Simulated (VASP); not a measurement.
Wanted: the native input for a VASP 6.6.1 run.

```
Task                   : single point
Functional             : PBEsol
Potentials or basis    : VASP PAW PBE potentials, release 64 (Ge_d, H)
Cutoff                 : 520 eV
k mesh                 : 1 × 1 × 6
Occupations            : fermi-dirac, width 0.05 eV
Spin                   : no spin polarisation
Dipole correction      : no
Further INCAR settings : LREAL = Auto; ALGO = Normal; EDIFF = 1e-07; NBANDS = 183
```

The structure of Ge21H20 lies in POSCAR:

```
Ge21H20
1.0
   20.6000000000      0.0000000000      0.0000000000
    0.0000000000     20.6000000000      0.0000000000
    0.0000000000      0.0000000000      5.6755920000
Ge H
21 20
Direct
    0.4999030000      0.5001660000      0.9999080000
    0.2963300000      0.5730580000      0.2667120000
    0.5726610000      0.2965500000      0.2666510000
    0.5680040000      0.5682460000      0.2489700000
    0.3637090000      0.3639850000      0.9984420000
    0.3637160000      0.6362540000      0.0017580000
    0.6359340000      0.3638690000      0.0017370000
    0.6360920000      0.6362030000      0.9978670000
    0.4318350000      0.4320500000      0.2489220000
    0.4267450000      0.7036360000      0.2672890000
    0.7033630000      0.4270560000      0.2665320000
    0.3632470000      0.5001330000      0.4998930000
    0.6365700000      0.5000710000      0.4997280000
    0.4267910000      0.2966330000      0.7330360000
    0.4318110000      0.5682710000      0.7508240000
    0.7034520000      0.5730930000      0.7325690000
    0.4998580000      0.3634910000      0.5001840000
    0.4999390000      0.6368830000      0.4999100000
    0.2963910000      0.4272180000      0.7333480000
    0.5679970000      0.4320460000      0.7509710000
    0.5729030000      0.7037140000      0.7332390000
    0.2431280000      0.5349110000      0.1348220000
    0.2622750000      0.6206060000      0.4377040000
    0.5342970000      0.2436250000      0.1341480000
    0.6201410000      0.2621540000      0.4369840000
    0.3201500000      0.3204270000      0.1554760000
    0.3201230000      0.6799410000      0.8453090000
    0.6794840000      0.3202810000      0.8448010000
    0.6797200000      0.6797870000      0.1545330000
    0.3791390000      0.7372220000      0.4393540000
    0.4645000000      0.7571660000      0.1356780000
    0.7374130000      0.3796450000      0.4380810000
    0.7565910000      0.4651080000      0.1344180000
    0.3792870000      0.2626860000      0.5615690000
    0.4648790000      0.2433250000      0.8645600000
    0.7568620000      0.5351370000      0.8640870000
    0.7372540000      0.6207320000      0.5611920000
    0.2621880000      0.3797100000      0.5625950000
    0.2433000000      0.4654140000      0.8656060000
    0.5348050000      0.7568460000      0.8657280000
    0.6203370000      0.7378500000      0.5620090000
```

One way to write it, as run:

INCAR

```
SYSTEM = Ge21H20
PREC = Accurate
ENCUT = 520
EDIFF = 1E-7
ISMEAR = -1
SIGMA = 0.05
LREAL = Auto
LASPH = .True.
NELM = 100
ALGO = Normal
ISIF = 2
LWAVE = .False.
LCHARG = .False.
GGA = PS
NBANDS = 183
KPAR = 2
```

KPOINTS

```
regular mesh
0
Gamma
  1 1 6
  0 0 0
```

Potentials or basis: VASP PAW PBE potentials, release 64 (Ge_d, H).

Launch:

```bash
$ cat potpaw_PBE.64/Ge_d/POTCAR potpaw_PBE.64/H/POTCAR > POTCAR
$ mpirun -np 4 vasp_std > vasp.out
```

It gave:

```yaml
Largest_force: 0.045 eV/Å
Band_gap_on_the_k_mesh: 2.72 eV (least direct gap 2.76 eV)
```

Caveat: the PAW data sets were made with another functional, which shifts forces and pressure a little.

Wall time 20 min on 4 MPI ranks on Intel(R) Xeon(R) Platinum 8488C (Sapphire Rapids), on a shared host, peak memory 1.4 GiB a rank.
